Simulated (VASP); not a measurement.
# As in VASP: single point with r2SCAN+rVV10

Aim: the single point of As with r2SCAN+rVV10.

Everything below comes from runs of VASP 6.6.1. Logs are shortened: lines on timing, memory, paths and dates and some standing lists are left out, and cuts for length are marked.

## 1. The cell of the first run

The cell holds a sheet with vacuum, 2 atoms: a = 3.560 Å, b = 3.560 Å, c = 26.600 Å, α = 90.00°, β = 90.00°, γ = 120.00°.

## 2. Single point, r2SCAN+rVV10

File POSCAR:

```
As
1.0
    3.5595566114      0.0000000000      0.0000000000
   -1.7797783057      3.0826664517      0.0000000000
    0.0000000000      0.0000000000     26.6000000028
As
2
Direct
    0.3333333333      0.6666666667      0.2636903886
    0.6666666667      0.3333333333      0.3152569798
```

File INCAR.step1:

```
SYSTEM = As
PREC     = Accurate       ! precision mode
ENCUT    = 440            ! plane-wave cutoff, eV
ISMEAR   = 0              ! smearing method
SIGMA    = 0.03           ! smearing width, eV
LREAL    = .FALSE.        ! projectors in reciprocal space
LASPH    = .TRUE.         ! aspherical terms in the spheres
NELM     = 120            ! most SCF steps
LDIPOL   = .TRUE.       
IDIPOL   = 3            
DIPOL    = 0.5 0.5 0.289
NBANDS   = 12             ! bands
GGA      = PE             ! functional
ALGO     = Normal         ! electronic algorithm
EDIFF    = 1E-5           ! SCF threshold, eV
LWAVE    = .TRUE.         ! write WAVECAR
LCHARG   = .FALSE.        ! write CHGCAR
GGA_COMPAT= .FALSE.      
NELMDL   = -8
```

File INCAR.step2:

```
SYSTEM = As
PREC     = Accurate       ! precision mode
ENCUT    = 440            ! plane-wave cutoff, eV
EDIFF    = 1E-6           ! SCF threshold, eV
ISMEAR   = 0              ! smearing method
SIGMA    = 0.03           ! smearing width, eV
LREAL    = .FALSE.        ! projectors in reciprocal space
LASPH    = .TRUE.         ! aspherical terms in the spheres
NELM     = 120            ! most SCF steps
ALGO     = Normal         ! electronic algorithm
ISIF     = 2              ! what is computed and relaxed
LWAVE    = .FALSE.        ! write WAVECAR
LCHARG   = .FALSE.        ! write CHGCAR
LDIPOL   = .TRUE.       
IDIPOL   = 3            
DIPOL    = 0.5 0.5 0.289
METAGGA  = R2SCAN         ! meta-GGA
LMIXTAU  = .TRUE.       
LUSE_VDW = .TRUE.       
IVDW_NL  = 2            
BPARAM   = 11.95        
CPARAM   = 0.0093       
NBANDS   = 12             ! bands
ISTART   = 1            
GGA_COMPAT= .FALSE.
```

File KPOINTS:

```
Automatic mesh
0
G
  12 12 1
  0 0 0
```

Potentials or basis: VASP PAW PBE potentials, release 64 (As).

Command:

```bash
$ cat potpaw_PBE.64/As/POTCAR > POTCAR
$ cp INCAR.step1 INCAR
$ mpirun -np 1 vasp_std > vasp.out
$ cp INCAR.step2 INCAR
$ mpirun -np 1 vasp_std > vasp.out
```

OUTCAR:

```text
SYSTEM = As
   PREC = Accurate
   ENCUT = 440
   EDIFF = 1E-6
   ISMEAR = 0
   LREAL = .FALSE.
   LASPH = .TRUE.
   NELM = 120
   ISIF = 2
   METAGGA = R2SCAN
   IVDW_NL = 2
   BPARAM = 11.95
   ISTART = 1

 ion  position               nearest neighbor table
   1  0.333  0.667  0.264-   2 2.47   2 2.47   2 2.47
   2  0.667  0.333  0.315-   1 2.47   1 2.47   1 2.47

  LATTYP: Found a hexagonal cell.
 ALAT       =     3.5595566114
 C/A-ratio  =     7.4728408357

  Lattice vectors:

 A1 = (   3.5595566114,   0.0000000000,   0.0000000000)
 A2 = (  -1.7797783057,   3.0826664517,   0.0000000000)
 A3 = (   0.0000000000,   0.0000000000,  26.6000000028)

Analysis of symmetry for initial positions (statically):
=====================================================================
 Subroutine PRICEL returns:
 Original cell was already a primitive cell.

 Routine SETGRP: Setting up the symmetry group for a
 hexagonal supercell.

 Subroutine GETGRP returns: Found 12 space group operations
 (whereof  6 operations were pure point group operations)
 out of a pool of 24 trial point group operations.

The static configuration has the point symmetry C_3v.
 The point group associated with its full space group is D_3d.

Analysis of symmetry for dynamics (positions and initial velocities):
=====================================================================
 Subroutine PRICEL returns:
 Original cell was already a primitive cell.

 Routine SETGRP: Setting up the symmetry group for a
 hexagonal supercell.

 Subroutine GETGRP returns: Found 12 space group operations
 (whereof  6 operations were pure point group operations)
 out of a pool of 24 trial point group operations.

The dynamic configuration has the point symmetry C_3v.
 The point group associated with its full space group is D_3d.

 Subroutine INISYM returns: Found 12 space group operations
 (whereof  6 operations are pure point group operations),
 and found     1 'primitive' translations

----------------------------------------------------------------------------------------

                                     Primitive cell

  volume of cell :     291.8798

  direct lattice vectors                    reciprocal lattice vectors
     3.559556611  0.000000000  0.000000000     0.280933866  0.162197243  0.000000000
    -1.779778306  3.082666452  0.000000000     0.000000000  0.324394486  0.000000000
     0.000000000  0.000000000 26.600000003     0.000000000  0.000000000  0.037593985

  length of vectors
     3.559556611  3.559556611 26.600000003     0.324394486  0.324394486  0.037593985

  position of ions in fractional coordinates (direct lattice)
     0.333333333  0.666666667  0.263690389
     0.666666667  0.333333333  0.315256980

  ion indices of the primitive-cell ions
   primitive index   ion index
                 1           1
                 2           2

----------------------------------------------------------------------------------------

 KPOINTS: Automatic mesh

Automatic generation of k-mesh.
 Grid dimensions read from file:
 generate k-points for:   12   12    1

 Generating k-lattice:

  Cartesian coordinates                     Fractional coordinates (reciprocal lattice)
     0.023411155  0.013516437  0.000000000     0.083333333  0.000000000  0.000000000
     0.000000000  0.027032874  0.000000000     0.000000000  0.083333333  0.000000000
     0.000000000  0.000000000  0.037593985     0.000000000  0.000000000  1.000000000

  Length of vectors
     0.027032874  0.027032874  0.037593985

  Shift w.r.t. Gamma in fractional coordinates (k-lattice)
     0.000000000  0.000000000  0.000000000

 Subroutine IBZKPT returns following result:
 ===========================================

 Found     19 irreducible k-points:

 Following reciprocal coordinates:
            Coordinates               Weight
  0.000000  0.000000  0.000000      1.000000
  0.083333  0.000000  0.000000      6.000000
  0.166667  0.000000  0.000000      6.000000
  0.250000  0.000000  0.000000      6.000000
  0.333333  0.000000  0.000000      6.000000
  0.416667 -0.000000  0.000000      6.000000
[... 11 lines left out ...]
  0.333333  0.250000  0.000000     12.000000
  0.333333  0.333333  0.000000      2.000000
   k-points           NKPTS =     19   k-points in BZ     NKDIM =     19   number of bands    NBANDS=     12
   number of dos      NEDOS =    301   number of ions     NIONS =      2
   total plane-waves  NPLWV = 110592
   dimension x,y,z NGX =    24 NGY =   24 NGZ =  192
   dimension x,y,z NGXF=    48 NGYF=   48 NGZF=  384
   ions per type =               2
   NGX,Y,Z   is equivalent  to a cutoff of  11.21, 11.21, 12.00 a.u.
   NGXF,Y,Z  is equivalent  to a cutoff of  22.42, 22.42, 24.00 a.u.
 SYSTEM =  As
   PREC   = accura    normal or accurate (medium, high low for compatibility)
   ISTART =      1    job   : 0-new  1-cont  2-samecut
   ICHARG =      0    charge: 1-file 2-atom 10-const
   ISPIN  =      1    spin polarized calculation?
   LNONCOLLINEAR =      F non collinear calculations
   LSORBIT =      F    spin-orbit coupling
   LASPH  =      T    aspherical Exc in radial PAW
   ENCUT  =  440.0 eV  32.34 Ry    5.69 a.u.   6.09  6.09 45.50*2*pi/ulx,y,z
   NELM   =    120;   NELMIN=  2; NELMDL=  0     # of ELM steps
   EDIFF  = 0.1E-05   stopping-criterion for ELM
   LREAL  =      F    real-space projection
   EDIFFG = 0.1E-04   stopping-criterion for IOM
   NSW    =      0    number of steps for IOM
   IBRION =     -1    ionic relax: 0-MD 1-quasi-New 2-CG
   NFREE  =      0    steps in history (QN), initial steepest desc. (CG)
   ISIF   =      2    stress and relaxation
   ISYM   =      2    0-nonsym 1-usesym 2-fastsym
   POTIM  = 0.5000    time-step for ionic-motion
   TEBEG  =    0.0;   TEEND  =   0.0 temperature during run
   PSTRESS=    0.0 pullay stress
   NELECT =      10.0000    total number of electrons
   NUPDOWN=      -1.0000    fix difference up-down
   EMIN   =  10.00;   EMAX   =-10.00  energy-range for DOS
   EFERMI =   0.00;   METHOD = LEGACY
   ISMEAR =     0;   SIGMA  =   0.03  broadening in eV -4-tet -1-fermi 0-gaus
   EFERMI_NEDOS =   21; number of points for ismear=-14 and -15
   IALGO  =     38    algorithm
   IMIX   =      4    mixing-type and parameters
     AMIX     =   0.40;   BMIX     =  1.00
     AMIX_MAG =   1.60;   BMIX_MAG =  1.00
  volume/ion in A,a.u.               =     145.94       984.85
  Fermi-wavevector in a.u.,A,eV,Ry     =   0.531708  1.004783  3.846554  0.282714
  Thomas-Fermi vector in A             =   1.554858
   LORBIT       =      0    0 simple, 1 ext, 2 COOP (PROOUT), +10 PAW based schemes
   METAGGA = R2SCAN    functional components
   LHFCALC =     F    Hartree Fock is set to
   AEXX    =    0.0000 exact exchange contribution
   IVDW_NL    =     2    kernel type
   BPARAM     =11.9500
   IVDW    =     0    specifies the selected vdW correction
   LEPSILON=     F    determine dielectric tensor
   LRPA    =     F    only Hartree local field effects (RPA)
 non-spin polarized calculation
 Gauss-broadening in eV      SIGMA  =   0.03
  energy-cutoff  :      440.00
  volume of cell :      291.88
 maximum number of plane-waves:      6180
   NGX = 13   NGY = 13   NGZ = 91

 number of electron      10.0000000 magnetization

 dipolmoment           0.000000      0.000000      0.000002 electrons x Angstroem

 Free energy of the ion-electron system (eV)
  ---------------------------------------------------
  ext. energy  EPLUGINS =         0.00000000
  ---------------------------------------------------
  free energy    TOTEN  =       -28.99568561 eV

  energy without entropy =      -28.99568561  energy(sigma->0) =      -28.99568561

 E-fermi :  -4.0474     XC(G=0):  -1.9283

 val. band max:       -4.2449382061   @ k =   0.0000   0.0000   0.0000
 cond. band min:      -2.3069759403   @ k =   0.3333   0.0000   0.0000
 fundamental gap:      1.9379622657
 Fermi energy:        -4.0474300062

 k-point     1 :       0.0000    0.0000    0.0000
  band No.  band energies     occupation
      1     -18.5454      2.00000
      2     -11.5727      2.00000
      3      -4.7733      2.00000
      4      -4.2449      2.00000
      5      -4.2449      2.00000
      6      -1.6861      0.00000
      7      -0.3956      0.00000
      8      -0.3956      0.00000
      9       1.2271      0.00000
     10       1.4294      0.00000
     11       1.7794      0.00000
     12       2.0360      0.00000

 k-point     2 :       0.0833    0.0000    0.0000
  band No.  band energies     occupation
      1     -18.4446      2.00000
      2     -11.5507      2.00000
      3      -5.1611      2.00000
      4      -4.7252      2.00000
      5      -4.4711      2.00000
      6      -1.1372      0.00000
      7      -0.4067      0.00000
      8      -0.1575      0.00000
      9       1.3605      0.00000
     10       1.5394      0.00000
     11       1.8877      0.00000
     12       2.1506      0.00000

 k-point     3 :       0.1667    0.0000    0.0000
  band No.  band energies     occupation
      1     -18.1450      2.00000
      2     -11.5386      2.00000
      3      -6.5962      2.00000
      4      -4.9720      2.00000
      5      -4.6208      2.00000
      6      -1.5954      0.00000
      7       0.3139      0.00000
      8       0.4846      0.00000
      9       1.7046      0.00000
     10       1.8808      0.00000
     11       2.2113      0.00000
     12       2.4824      0.00000
[... 211 lines left out ...]
 k-point    18 :       0.3333    0.2500    0.0000
  band No.  band energies     occupation
      1     -15.3317      2.00000
      2     -13.9759      2.00000
      3      -8.6825      2.00000
      4      -6.8155      2.00000
      5      -5.8188      2.00000
      6      -1.6833      0.00000
      7       0.3628      0.00000
      8       1.0126      0.00000
      9       4.1850      0.00000
     10       4.8648      0.00000
     11       5.1549      0.00000
     12       5.5537      0.00000

 k-point    19 :       0.3333    0.3333    0.0000
  band No.  band energies     occupation
      1     -14.6363      2.00000
      2     -14.6363      2.00000
      3      -8.9405      2.00000
      4      -6.2924      2.00000
      5      -6.2924      2.00000
      6      -1.9453      0.00000
      7       0.8925      0.00000
      8       0.8925      0.00000
      9       4.5588      0.00000
     10       5.5052      0.00000
     11       5.5055      0.00000
     12       6.2463      0.00000

------------------------ aborting loop because EDIFF is reached ----------------------------------------

 vacuum level on the upper side and lower side of the slab       (xc-potential included)         0.059         0.057

  FORCE on cell =-STRESS in cart. coord.  units (eV):
  Direction    XX          YY          ZZ          XY          YZ          ZX
  --------------------------------------------------------------------------------------
  -------------------------------------------------------------------------------------
  Total        0.0937498      0.0937498      0.1242407      0.0000000      0.0000000      0.0000000
  in kB        0.5146086      0.5146086      0.6819780      0.0000000      0.0000000      0.0000000
  external PRESSURE =       0.5703984 kB  Pullay stress =       0.0000000 kB

 VOLUME and BASIS-vectors are now :
 -----------------------------------------------------------------------------
  energy-cutoff  :      440.00
  volume of cell :      291.88
      direct lattice vectors                 reciprocal lattice vectors
     3.559556611  0.000000000  0.000000000     0.280933866  0.162197243  0.000000000
    -1.779778306  3.082666452  0.000000000     0.000000000  0.324394486  0.000000000
     0.000000000  0.000000000 26.600000003     0.000000000  0.000000000  0.037593985

 POSITION                                       TOTAL-FORCE (eV/Angst)
 -----------------------------------------------------------------------------------
     -0.00000      2.05511      7.01416         0.000000      0.000000     -0.100321
      1.77978      1.02756      8.38584        -0.000000      0.000000      0.100321
 -----------------------------------------------------------------------------------
    total drift:                               -0.000000     -0.000001      0.000047

  FREE ENERGIE OF THE ION-ELECTRON SYSTEM (eV)
  ---------------------------------------------------
  free  energy   TOTEN  =       -28.9956856094 eV

  energy  without entropy=      -28.9956856094  energy(sigma->0) =      -28.99568561

 vacuum level on the upper side and lower side of the slab         1.518         1.518
```

Wall time 10 min (1 thread of Intel Xeon 8259CL, shared host); peak memory 0.75 GiB.

Results:

* Free energy: -28.9957 eV
* Largest force: 0.100 eV/Å
* Band gap on the k mesh: 1.94 eV (least direct gap 2.45 eV)

Forces on the atoms (eV/Å):
```
As   0.000  0.000 -0.100
As   0.000  0.000  0.100
```

Caveat: the PAW data sets were made with another functional, which shifts forces and pressure a little.
